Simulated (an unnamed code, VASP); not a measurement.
## Mo3P3H in VASP and in the unnamed code

The input INCAR:

```
SYSTEM = Mo3P3H
ALGO = Normal
DIPOL = 0.5 0.5 0.494
EDIFF = 1E-6
ENCUT = 400
GGA = PS
GGA_COMPAT = .False.
IDIPOL = 3
ISIF = 2
ISMEAR = 0
LASPH = .True.
LCHARG = .False.
LDIPOL = .True.
LREAL = .False.
LWAVE = .False.
NBANDS = 38
NELM = 120
NELMDL = -8
PREC = Accurate
SIGMA = 0.1
```

Contents of KPOINTS:

```
k-points
0
Gamma
  9 9 1
  0 0 0
```

Contents of POSCAR:

```
Mo3P3H
1.0
    3.1741350969      0.0000000000      0.0000000000
    0.0000000000      3.2062346803      0.0000000000
    0.0000000000      0.0000000000     25.4789215952
Mo P H
3 3 1
Direct
    0.0000000000      0.5000000000      0.3336090960
    0.0000000000      0.0000000000      0.4425886174
    0.0000000000      0.5000000000      0.5501261364
    0.5000000000      0.0000000000      0.3699356032
    0.5000000000      0.5000000000      0.4792943049
    0.5000000000      0.0000000000      0.5907329554
    0.5000000000      0.0000000000      0.6940670173
```

Input for the unnamed code:

```yaml
crystal:
  lattice:
    - [3.1741350969, 0.0, 0.0]
    - [0.0, 3.2062346803, 0.0]
    - [0.0, 0.0, 25.4789215952]
  atoms:
    - { symbol: Mo, position: [0.0, 0.5, 0.333609096] }
    - { symbol: P, position: [0.5, 0.0, 0.3699356032] }
    - { symbol: Mo, position: [0.0, 0.0, 0.4425886174] }
    - { symbol: P, position: [0.5, 0.5, 0.4792943049] }
    - { symbol: Mo, position: [0.0, 0.5, 0.5501261364] }
    - { symbol: P, position: [0.5, 0.0, 0.5907329554] }
    - { symbol: H, position: [0.5, 0.0, 0.6940670173] }
basis:
  ecutwfc: 420
kpoints:
  mp_grid: { grid: [9, 9, 1] }
hamiltonian:
  xc: pbesol
scf:
  occupations: { method: gaussian, width: 0.1 }
output:
  forces: true
  stress: true
  eigenvalues: true
  write_density: true
  write_potential: true
  elf: true
  volumetric_format: npy
efield:
  axis: 3
  dipole_correction: true
  ramp_width: 0.04
```

Alike in both runs: task single point; functional PBEsol; k mesh 9 × 9 × 1; occupations gaussian, width 0.1 eV; no spin polarisation.

```csv
,VASP,unnamed code
version,VASP 6.6.1,unnamed code
potentials or method,"VASP PAW PBE potentials, release 64 (Mo_sv, P, H)","scalar-relativistic, plane waves, PAW"
plane-wave cutoff (eV),400,420
valence electrons in the cell,58,58
```

```csv
,VASP,unnamed code,unnamed code less VASP
gap on the k mesh at the Fermi level (eV),none,none,-
rms of the force components (eV/Å),0.710,0.713,+0.0035
```

VASP's potentials were made for PBE, not for PBEsol. A gap of «none» marks a metal or a gap that the smearing closes. The unnamed code's warnings: xc potential rough in thin density.

How long it took:

- unnamed code: 4.5 s of wall time on 2 threads of an AMD EPYC 9R45 (Zen 5), started by `dft run input.yaml --threads 2 --pin off --max-ram 5120MiB --backend cpu --events-out ev --progress --plain --runs-dir out`.

Each time is that of a single run on a host shared with other jobs, which can slow it. A time includes anything else that the run computed. The unnamed code was a development build. These times show the scale of the cost.
